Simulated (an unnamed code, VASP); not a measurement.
## One calculation of ZnCu2SnS4, two programs

```
CELL_PARAMETERS angstrom
-2.73379 2.73379 5.46487
2.73379 -2.73379 5.46487
2.73379 2.73379 -5.46487
ATOMIC_POSITIONS crystal
Cu 0.00000 0.00000 0.00000
Cu 0.75000 0.25000 0.50000
Zn 0.25000 0.75000 0.50000
Sn 0.50000 0.50000 0.00000
S 0.10658 0.62870 0.99354
S 0.37130 0.36484 0.47788
S 0.63516 0.11304 0.00646
S 0.88696 0.89342 0.52212
```

Alike in both runs: task single point; functional r2SCAN; k mesh 6 × 6 × 6; no spin polarisation.

```csv
,VASP,unnamed code
version,VASP 6.6.1,unnamed code
potentials or method,"VASP PAW PBE potentials, release 64 (Cu, Zn, Sn_d, S)","plane waves, PAW"
plane-wave cutoff (eV),520,500
occupations,"gaussian, width 0.01 eV",fixed
valence electrons in the cell,72,88
```

```csv
,VASP,unnamed code,unnamed code less VASP
gap on the k mesh at the Fermi level (eV),0.38,0.36,-0.022
pressure (GPa),-2.2,-2.2,+0.02
rms of the force components (eV/Å),0.037,0.030,-0.0074
```

VASP's potentials were made for PBE, not for r2SCAN. Atom by atom the forces differ by 0.007 eV/Å (rms over components). VASP's potentials hold 72 valence electrons a cell and the unnamed code's 88, so a difference there can come from the potentials and not from the codes.

Run times:

|  | VASP | unnamed code |
| --- | --- | --- |
| wall time | not given | 32 s |
| run on | 1 core | 2 threads |
| processor | Intel Xeon 8259CL | Arm Neoverse V2 |
| launch command | `mpirun -np 1 vasp_std > vasp.out` | `dft run input.yaml --threads 2 --pin off --max-ram 3686MiB --backend cpu --events-out ev --progress --plain --runs-dir out` |

Each time is that of a single run on a host shared with other jobs, which can slow it. A time includes anything else that the run computed. The unnamed code was a development build.
